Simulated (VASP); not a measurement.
# CaAlSiH (P3m1) in VASP: further runs

The runs below take CaAlSiH through single point, relaxation of cell and atoms, with LDA.

Program: VASP 6.6.1. These are calculated values, not measurements. Logs are shortened: lines on timing, memory, paths and dates and some standing lists are left out, and cuts for length are marked.

## Step 1: The cell of the first run

The structure is trigonal, space group P3m1 (No. 156). Conventional cell: a = 4.090 Å, b = 4.090 Å, c = 4.458 Å, α = 90.00°, β = 90.00°, γ = 120.00°. Within 3.1 Å of Ca (site symmetry 3m) lie 3 H at 2.38 Å and 3 Si at 3.07 Å. Within 2.3 Å of Al (site symmetry 3m) lie 1 H at 1.76 Å. Si (site symmetry 3m) has 3 Al at 2.40 Å and 3 Ca at 3.07 Å within 3.2 Å. Within 2.3 Å of H (site symmetry 3m) lie 1 Al at 1.76 Å.

## Step 2: Single point, LDA

INCAR reads:

```
SYSTEM = CaAlSiH
  PREC = Accurate
  ENCUT = 520
  EDIFF = 1E-6
  ISMEAR = 0
  SIGMA = 0.03
  LREAL = .False.
  LASPH = .True.
  NELM = 100
  ALGO = Normal
  ISIF = 2
  LWAVE = .False.
  LCHARG = .True.
  LELF = .True.
  LVHAR = .True.
  NBANDS = 17
```

KPOINTS reads:

```
regular mesh
0
Gamma
  9 9 8
  0 0 0
```

POSCAR reads:

```
CaAlSiH
1.0
    4.0895539121      0.0000000000      0.0000000000
   -2.0447769561      3.5416575780      0.0000000000
    0.0000000000      0.0000000000      4.4575778630
Ca Al Si H
1 1 1 1
Direct
    1.0000000000      0.0000000000      0.0070869358
    0.6666666667      0.3333333333      0.4641972688
    0.3333333333      0.6666666667      0.5658519479
    0.6666666667      0.3333333333      0.0695638475
```

Potentials or basis: VASP PAW LDA potentials, release 64 (Ca_sv, Al, Si, H).

Run with:

```bash
> cat potpaw_LDA.64/Ca_sv/POTCAR potpaw_LDA.64/Al/POTCAR potpaw_LDA.64/Si/POTCAR potpaw_LDA.64/H/POTCAR > POTCAR
> mpirun -np 1 vasp_std > vasp.out
```

OUTCAR:

```text
SYSTEM = CaAlSiH
   PREC = Accurate
   ENCUT = 520
   EDIFF = 1E-6
   ISMEAR = 0
   LREAL = .False.
   LASPH = .True.
   NELM = 100
   ISIF = 2

 ion  position               nearest neighbor table
   1  0.000  0.000  0.007-   3 3.07   3 3.07   3 3.07   2 3.12   2 3.12   2 3.12
   2  0.667  0.333  0.464-   4 1.76   3 2.40   3 2.40   3 2.40   1 3.12   1 3.12   1 3.12
   3  0.333  0.667  0.566-   2 2.40   2 2.40   2 2.40   1 3.07   1 3.07   1 3.07
   4  0.667  0.333  0.070-   2 1.76

  LATTYP: Found a hexagonal cell.
 ALAT       =     4.0895539121
 C/A-ratio  =     1.0899912212

  Lattice vectors:

 A1 = (   4.0895539121,   0.0000000000,   0.0000000000)
 A2 = (  -2.0447769561,   3.5416575780,   0.0000000000)
 A3 = (   0.0000000000,   0.0000000000,   4.4575778630)

Analysis of symmetry for initial positions (statically):
=====================================================================
 Subroutine PRICEL returns:
 Original cell was already a primitive cell.

 Routine SETGRP: Setting up the symmetry group for a
 hexagonal supercell.

 Subroutine GETGRP returns: Found  6 space group operations
 (whereof  6 operations were pure point group operations)
 out of a pool of 24 trial point group operations.

The static configuration has the point symmetry C_3v.

Analysis of symmetry for dynamics (positions and initial velocities):
=====================================================================
 Subroutine PRICEL returns:
 Original cell was already a primitive cell.

 Routine SETGRP: Setting up the symmetry group for a
 hexagonal supercell.

 Subroutine GETGRP returns: Found  6 space group operations
 (whereof  6 operations were pure point group operations)
 out of a pool of 24 trial point group operations.

The dynamic configuration has the point symmetry C_3v.

 Subroutine INISYM returns: Found  6 space group operations
 (whereof  6 operations are pure point group operations),
 and found     1 'primitive' translations

----------------------------------------------------------------------------------------

                                     Primitive cell

  volume of cell :      64.5627

  direct lattice vectors                    reciprocal lattice vectors
     4.089553912  0.000000000  0.000000000     0.244525447  0.141176833  0.000000000
    -2.044776956  3.541657578  0.000000000     0.000000000  0.282353666  0.000000000
     0.000000000  0.000000000  4.457577863     0.000000000  0.000000000  0.224337080

  length of vectors
     4.089553912  4.089553912  4.457577863     0.282353666  0.282353666  0.224337080

  position of ions in fractional coordinates (direct lattice)
     0.000000000  0.000000000  0.007086936
     0.666666667  0.333333333  0.464197269
     0.333333333  0.666666667  0.565851948
     0.666666667  0.333333333  0.069563847

  ion indices of the primitive-cell ions
   primitive index   ion index
                 1           1
                 2           2
                 3           3
                 4           4

----------------------------------------------------------------------------------------

 KPOINTS: regular mesh

Automatic generation of k-mesh.
 Grid dimensions read from file:
 generate k-points for:    9    9    8

 Generating k-lattice:

  Cartesian coordinates                     Fractional coordinates (reciprocal lattice)
     0.027169494  0.015686315  0.000000000     0.111111111  0.000000000  0.000000000
     0.000000000  0.031372630  0.000000000     0.000000000  0.111111111  0.000000000
     0.000000000  0.000000000  0.028042135     0.000000000  0.000000000  0.125000000

  Length of vectors
     0.031372630  0.031372630  0.028042135

  Shift w.r.t. Gamma in fractional coordinates (k-lattice)
     0.000000000  0.000000000  0.000000000

 Subroutine IBZKPT returns following result:
 ===========================================

 Found     81 irreducible k-points:

 Following reciprocal coordinates:
            Coordinates               Weight
  0.000000  0.000000  0.000000      1.000000
  0.111111  0.000000  0.000000      6.000000
  0.222222  0.000000  0.000000      6.000000
  0.333333  0.000000  0.000000      6.000000
  0.444444  0.000000  0.000000      6.000000
  0.111111  0.111111  0.000000      6.000000
[... 16 lines left out ...]
  0.222222  0.111111  0.125000     12.000000
 -0.111111  0.333333  0.125000     12.000000
 [... further k-points ...]
   k-points           NKPTS =     81   k-points in BZ     NKDIM =     81   number of bands    NBANDS=     17
   number of dos      NEDOS =    301   number of ions     NIONS =      4
   total plane-waves  NPLWV =  32400
   dimension x,y,z NGX =    30 NGY =   30 NGZ =   36
   dimension x,y,z NGXF=    60 NGYF=   60 NGZF=   72
   ions per type =               1   1   1   1
   NGX,Y,Z   is equivalent  to a cutoff of  12.20, 12.20, 13.43 a.u.
   NGXF,Y,Z  is equivalent  to a cutoff of  24.39, 24.39, 26.85 a.u.
 SYSTEM =  CaAlSiH
   PREC   = accura    normal or accurate (medium, high low for compatibility)
   ISTART =      0    job   : 0-new  1-cont  2-samecut
   ICHARG =      2    charge: 1-file 2-atom 10-const
   ISPIN  =      1    spin polarized calculation?
   LNONCOLLINEAR =      F non collinear calculations
   LSORBIT =      F    spin-orbit coupling
   LASPH  =      T    aspherical Exc in radial PAW
   ENCUT  =  520.0 eV  38.22 Ry    6.18 a.u.   7.60  7.60  8.29*2*pi/ulx,y,z
   NELM   =    100;   NELMIN=  2; NELMDL= -5     # of ELM steps
   EDIFF  = 0.1E-05   stopping-criterion for ELM
   LREAL  =      F    real-space projection
   EDIFFG = 0.1E-04   stopping-criterion for IOM
   NSW    =      0    number of steps for IOM
   IBRION =     -1    ionic relax: 0-MD 1-quasi-New 2-CG
   NFREE  =      0    steps in history (QN), initial steepest desc. (CG)
   ISIF   =      2    stress and relaxation
   ISYM   =      2    0-nonsym 1-usesym 2-fastsym
   POTIM  = 0.5000    time-step for ionic-motion
   TEBEG  =    0.0;   TEEND  =   0.0 temperature during run
   PSTRESS=    0.0 pullay stress
   NELECT =      18.0000    total number of electrons
   NUPDOWN=      -1.0000    fix difference up-down
   EMIN   =  10.00;   EMAX   =-10.00  energy-range for DOS
   EFERMI =   0.00;   METHOD = LEGACY
   ISMEAR =     0;   SIGMA  =   0.03  broadening in eV -4-tet -1-fermi 0-gaus
[... 35 lines left out ...]
 cond. band min:       5.6865241924   @ k =   0.0000   0.4444   0.2500
 fundamental gap:      0.1007795540
 Fermi energy:         5.6291182886

 k-point     1 :       0.0000    0.0000    0.0000
  band No.  band energies     occupation
      1     -35.0468      2.00000
      2     -16.4482      2.00000
      3     -16.3362      2.00000
      4     -16.3362      2.00000
      5      -4.9191      2.00000
      6       0.9919      2.00000
[... 9 lines left out ...]
     16       9.5018      0.00000
     17       9.7065      0.00000

 k-point     2 :       0.1111    0.0000    0.0000
  band No.  band energies     occupation
      1     -35.0460      2.00000
      2     -16.4464      2.00000
      3     -16.3490      2.00000
      4     -16.3388      2.00000
      5      -4.7779      2.00000
      6       0.8939      2.00000
[... 9 lines left out ...]
     16       9.7897      0.00000
     17      10.2119      0.00000

 k-point     3 :       0.2222    0.0000    0.0000
  band No.  band energies     occupation
      1     -35.0439      2.00000
      2     -16.4419      2.00000
      3     -16.3812      2.00000
      4     -16.3455      2.00000
      5      -4.3654      2.00000
      6       0.4488      2.00000
[... 9 lines left out ...]
     16      10.6208      0.00000
     17      10.6902      0.00000

 k-point     4 :       0.3333    0.0000    0.0000
  band No.  band energies     occupation
      1     -35.0416      2.00000
      2     -16.4367      2.00000
      3     -16.4171      2.00000
      4     -16.3530      2.00000
      5      -3.7186      2.00000
      6      -0.4423      2.00000
[... 9 lines left out ...]
     16      11.2620      0.00000
     17      11.7894      0.00000

 k-point     5 :       0.4444    0.0000    0.0000
  band No.  band energies     occupation
      1     -35.0401      2.00000
      2     -16.4408      2.00000
      3     -16.4329      2.00000
      4     -16.3579      2.00000
      5      -2.9640      2.00000
      6      -1.4095      2.00000
[... 9 lines left out ...]
     16      11.7785      0.00000
     17      12.7549      0.00000

 k-point     6 :       0.1111    0.1111    0.0000
  band No.  band energies     occupation
      1     -35.0445      2.00000
      2     -16.4432      2.00000
      3     -16.3704      2.00000
      4     -16.3446      2.00000
      5      -4.5010      2.00000
      6       0.6279      2.00000
[... 9 lines left out ...]
     16      10.0382      0.00000
     17      10.4905      0.00000

 k-point     7 :       0.2222    0.1111    0.0000
  band No.  band energies     occupation
      1     -35.0424      2.00000
      2     -16.4384      2.00000
      3     -16.4017      2.00000
      4     -16.3543      2.00000
      5      -3.9700      2.00000
      6      -0.0256      2.00000
[... 9 lines left out ...]
     16      10.6964      0.00000
     17      11.1918      0.00000

 k-point     8 :       0.3333    0.1111    0.0000
  band No.  band energies     occupation
      1     -35.0404      2.00000
      2     -16.4343      2.00000
      3     -16.4286      2.00000
      4     -16.3630      2.00000
      5      -3.2471      2.00000
      6      -0.9503      2.00000
[... 9 lines left out ...]
     16      11.3812      0.00000
     17      11.9208      0.00000
[... 203 lines left out ...]
      1     -35.0415      2.00000
      2     -16.4415      2.00000
      3     -16.4161      2.00000
      4     -16.3525      2.00000
      5      -3.6442      2.00000
      6      -0.4661      2.00000
[... 9 lines left out ...]
     16      11.4213      0.00000
     17      12.0597      0.00000

 k-point    20 :       0.4444    0.0000    0.1250
  band No.  band energies     occupation
      1     -35.0399      2.00000
      2     -16.4399      2.00000
      3     -16.4371      2.00000
      4     -16.3574      2.00000
      5      -2.9332      2.00000
      6      -1.3048      2.00000
[... 9 lines left out ...]
     16      11.7607      0.00000
     17      12.2295      0.00000

 k-point    21 :       0.0000    0.4444    0.1250
  band No.  band energies     occupation
      1     -35.0399      2.00000
      2     -16.4407      2.00000
      3     -16.4363      2.00000
      4     -16.3574      2.00000
      5      -2.9118      2.00000
      6      -1.3577      2.00000
[... 9 lines left out ...]
     16      11.6847      0.00000
     17      12.5823      0.00000

 k-point    22 :       0.1111    0.1111    0.1250
  band No.  band energies     occupation
      1     -35.0444      2.00000
      2     -16.4485      2.00000
      3     -16.3697      2.00000
      4     -16.3442      2.00000
      5      -4.4162      2.00000
      6       0.4178      2.00000
[... 9 lines left out ...]
     16       9.9368      0.00000
     17      11.0136      0.00000

 k-point    23 :       0.2222    0.1111    0.1250
  band No.  band energies     occupation
      1     -35.0422      2.00000
      2     -16.4432      2.00000
      3     -16.4009      2.00000
      4     -16.3539      2.00000
      5      -3.8994      2.00000
      6      -0.0246      2.00000
[... 9 lines left out ...]
     16      10.6092      0.00000
     17      11.4004      0.00000

 k-point    24 :      -0.1111    0.3333    0.1250
  band No.  band energies     occupation
      1     -35.0422      2.00000
      2     -16.4433      2.00000
      3     -16.4008      2.00000
      4     -16.3539      2.00000
      5      -3.8938      2.00000
      6      -0.0788      2.00000
[... 9 lines left out ...]
     16      10.8706      0.00000
     17      11.5482      0.00000

 [... further k-points ...]

------------------------ aborting loop because EDIFF is reached ----------------------------------------

  FORCE on cell =-STRESS in cart. coord.  units (eV):
  Direction    XX          YY          ZZ          XY          YZ          ZX
  --------------------------------------------------------------------------------------
  -------------------------------------------------------------------------------------
  Total        0.0708892      0.0708892      0.0374857     -0.0000000      0.0000000     -0.0000000
  in kB        1.7591748      1.7591748      0.9302402     -0.0000000      0.0000000     -0.0000000
  external PRESSURE =       1.4828633 kB  Pullay stress =       0.0000000 kB

 VOLUME and BASIS-vectors are now :
 -----------------------------------------------------------------------------
  energy-cutoff  :      520.00
  volume of cell :       64.56
      direct lattice vectors                 reciprocal lattice vectors
     4.089553912  0.000000000  0.000000000     0.244525447  0.141176833  0.000000000
    -2.044776956  3.541657578  0.000000000     0.000000000  0.282353666  0.000000000
     0.000000000  0.000000000  4.457577863     0.000000000  0.000000000  0.224337080

 POSITION                                       TOTAL-FORCE (eV/Angst)
 -----------------------------------------------------------------------------------
      0.00000      0.00000      0.03159         0.000000     -0.000000      0.002255
      2.04478      1.18055      2.06920        -0.000000     -0.000000      0.005515
     -0.00000      2.36111      2.52233         0.000000      0.000000     -0.002448
      2.04478      1.18055      0.31009         0.000000     -0.000000     -0.005322
 -----------------------------------------------------------------------------------
    total drift:                                0.000000     -0.000000      0.000244

  FREE ENERGIE OF THE ION-ELECTRON SYSTEM (eV)
  ---------------------------------------------------
  free  energy   TOTEN  =       -17.6720242055 eV

  energy  without entropy=      -17.6720169423  energy(sigma->0) =      -17.67202057
```

Wall time 66 s (1 thread of Intel Xeon Platinum 8488C (Sapphire Rapids), shared host); peak memory 0.23 GiB.

Results:

| Quantity | Value |
| --- | --- |
| Free energy | -17.6720 eV |
| Pressure | 0.1 GPa |
| Largest force | 0.006 eV/Å |
| Band gap on the k mesh | 0.10 eV, indirect (least direct gap 0.97 eV) |

Forces on the atoms (eV/Å):
```
Ca   0.000  0.000  0.002
Al   0.000  0.000  0.006
Si   0.000  0.000 -0.002
H    0.000  0.000 -0.005
```

Stress tensor (GPa, compression positive):
```
0.18 0.00 0.00
0.00 0.18 0.00
0.00 0.00 0.09
```

A k mesh can miss the band edges.

## Step 3: Single point, LDA

INCAR reads:

```
SYSTEM = CaAlSiH
PREC = Accurate
ENCUT = 520
EDIFF = 1E-6
ISMEAR = 0
SIGMA = 0.01
LREAL = .FALSE.
LASPH = .TRUE.
NELM = 100
ALGO = Normal
ISIF = 2
LWAVE = .FALSE.
LCHARG = .FALSE.
NBANDS = 17
```

KPOINTS reads:

```
Automatic mesh
0
G
  12 12 8
  0 0 0
```

Changes to POSCAR since step 2:

```diff
@@ -8,3 +8,3 @@
 Direct
-    1.0000000000      0.0000000000      0.0070869358
+    0.0000000000      0.0000000000      1.0070869358
     0.6666666667      0.3333333333      0.4641972688
```

Potentials or basis: VASP PAW LDA potentials, release 64 (Ca_sv, Al, Si, H).

Run with:

```bash
> cat potpaw_LDA.64/Ca_sv/POTCAR potpaw_LDA.64/Al/POTCAR potpaw_LDA.64/Si/POTCAR potpaw_LDA.64/H/POTCAR > POTCAR
> mpirun -np 1 vasp_std > vasp.out
```

Run time: 95 s. Hardware: 1 thread of Intel Xeon Platinum 8488C (Sapphire Rapids), shared host; peak memory 0.28 GiB.

The run converged. Its results:

```yaml
Free_energy: -17.6724 eV
Pressure: 0.1 GPa
Largest_force: 0.006 eV/Å
Band_gap_on_the_k_mesh: 0.12 eV, indirect (least direct gap 0.97 eV)
```

Forces in eV/Å, atoms in the order of the input:
```
Ca   0.000  0.000  0.002
Al   0.000  0.000  0.005
Si   0.000  0.000 -0.001
H    0.000  0.000 -0.006
```

Levels at points of the mesh, in eV from the valence-band top:
```tsv
k point	band 5	band 6	band 7	band 8	band 9	band 10	band 11	band 12	band 13	band 14
(0.00, 0.00, 0.00)	-10.51	-4.59	-2.02	-1.36	-1.36	1.17	2.27	2.27	3.26	3.26
(0.50, 0.00, 0.00)	-8.36	-7.22	-3.36	-2.26	-1.18	0.17	1.87	2.34	2.41	4.05
(0.00, 0.00, 0.50)	-9.66	-6.95	-0.78	-0.78	0.00	0.97	0.97	1.84	1.84	2.18
(0.50, 0.00, 0.50)	-8.14	-6.24	-5.20	-2.50	-2.49	0.81	2.71	3.78	4.13	4.27
```

A k mesh can miss the band edges.

## Step 4: Relaxation of cell and atoms, LDA

This run uses another cell than the first one, of 17.46 Å³/atom, 1.082 times its volume.

INCAR reads:

```
SYSTEM = CaAlSiH
PREC = Accurate
ENCUT = 600
EDIFF = 1E-7
ISMEAR = 0
SIGMA = 0.01
LREAL = .FALSE.
LASPH = .TRUE.
NELM = 100
ALGO = Normal
ISIF = 3
LWAVE = .FALSE.
LCHARG = .FALSE.
IBRION = 2
NSW = 100
EDIFFG = -0.005
```

KPOINTS reads:

```
regular mesh
0
G
  12 12 8
  0 0 0
```

POSCAR reads:

```
CaAlSiH
1.0
    4.1432802295      0.0000000000      0.0000000000
   -2.0716401148      3.5881859337      0.0000000000
    0.0000000000      0.0000000000      4.6982260000
Ca Al Si H
1 1 1 1
Direct
    0.0000000000      0.0000000000      0.9999210000
    0.6666666700      0.3333333300      0.4571120000
    0.3333333300      0.6666666700      0.5658920000
    0.6666666700      0.3333333300      0.0837750000
```

Run with:

```bash
> cat potpaw_LDA.64/Ca_sv/POTCAR potpaw_LDA.64/Al/POTCAR potpaw_LDA.64/Si/POTCAR potpaw_LDA.64/H/POTCAR > POTCAR
> mpirun -np 1 vasp_std > vasp.out
```

Run time: 13 min. Hardware: 1 thread of Intel Xeon Platinum 8488C (Sapphire Rapids), shared host; peak memory 0.38 GiB.

It converged, with:

| Quantity | Value |
| --- | --- |
| Free energy | -17.6737 eV |
| Relaxed volume | 16.19 Å³/atom |
| Relaxed cell | a = 4.093 Å, b = 4.093 Å, c = 4.464 Å, α = 90.00°, β = 90.00°, γ = 120.00° |
| Space group after relaxing (to 0.05 Å) | P3m1 (No. 156) |
| Energy gained by relaxing | 14.5 meV/atom |
| Ionic steps | 14 |
| Pressure after relaxing | 0.0 GPa |
| Band gap on the k mesh | 0.13 eV, indirect (least direct gap 0.98 eV) |

The path:
```csv
step,energy change (eV),largest force (eV/Å),pressure (GPa),volume (Å³)
1,0.0000,0.0448,-3.53,69.85
2,-0.0425,0.1788,0.14,66.03
3,-0.0425,0.1733,-0.02,66.17
4,-0.0473,0.1588,-0.01,65.92
5,-0.0547,0.1245,0.07,65.14
6,-0.0549,0.1185,0.09,64.98
7,-0.0569,0.0766,-0.07,64.98
8,-0.0569,0.0737,-0.10,64.98
9,-0.0577,0.0316,0.03,64.81
10,-0.0579,0.0125,0.13,64.68
11,-0.0579,0.0205,-0.15,64.88
12,-0.0580,0.0130,-0.02,64.78
13,-0.0580,0.0077,-0.01,64.77
14,-0.0580,0.0015,-0.01,64.76
```

Final structure:
```
Ca Al Si H
1.0
     4.09270    0.00000    0.00000
    -2.04635    3.54438    0.00000
     0.00000    0.00000    4.46409
Ca Al Si H
1 1 1 1
Direct
  0.00000 0.00000 0.00696
  0.66667 0.33333 0.46416
  0.33333 0.66667 0.56575
  0.66667 0.33333 0.06983
```

Levels at points of the mesh, in eV from the valence-band top:
| k point | band 6 | band 7 | band 8 | band 9 | band 10 | band 11 | band 12 | band 13 |
| --- | --- | --- | --- | --- | --- | --- | --- | --- |
| (0.00, 0.00, 0.00) | -4.59 | -2.02 | -1.36 | -1.36 | 1.17 | 2.28 | 2.28 | 3.26 |
| (0.50, 0.00, 0.00) | -7.21 | -3.36 | -2.25 | -1.18 | 0.17 | 1.87 | 2.34 | 2.40 |
| (0.00, 0.00, 0.50) | -6.93 | -0.78 | -0.78 | 0.00 | 0.98 | 0.98 | 1.85 | 1.85 |
| (0.50, 0.00, 0.50) | -6.24 | -5.18 | -2.49 | -2.48 | 0.81 | 2.70 | 3.78 | 4.12 |

A k mesh can miss the band edges.

## Step 5: Summary

```tsv
task	cell	k mesh	cutoff (eV)	smearing	gap on the mesh (eV)	pressure (GPa)	largest force (eV/Å)
single point	a = 4.090, b = 4.090, c = 4.458 Å, angles 90.0, 90.0, 120.0°, 4 atoms	9 × 9 × 8	520	gaussian 0.03 eV	0.10	0.1	0.01
single point	a = 4.090, b = 4.090, c = 4.458 Å, angles 90.0, 90.0, 120.0°, 4 atoms	12 × 12 × 8	520	gaussian 0.01 eV	0.12	0.1	0.01
relaxation of cell and atoms	relaxed from a = 4.143, b = 4.143, c = 4.698 Å, angles 90.0, 90.0, 120.0°, 4 atoms	12 × 12 × 8	600	gaussian 0.01 eV	0.13	0.0	-
```

Alike in all rows: level LDA; potentials or basis VASP PAW LDA potentials, release 64 (Ca_sv, Al, Si, H); no spin polarisation.

Absolute energies hang on the potentials; compare differences alone.
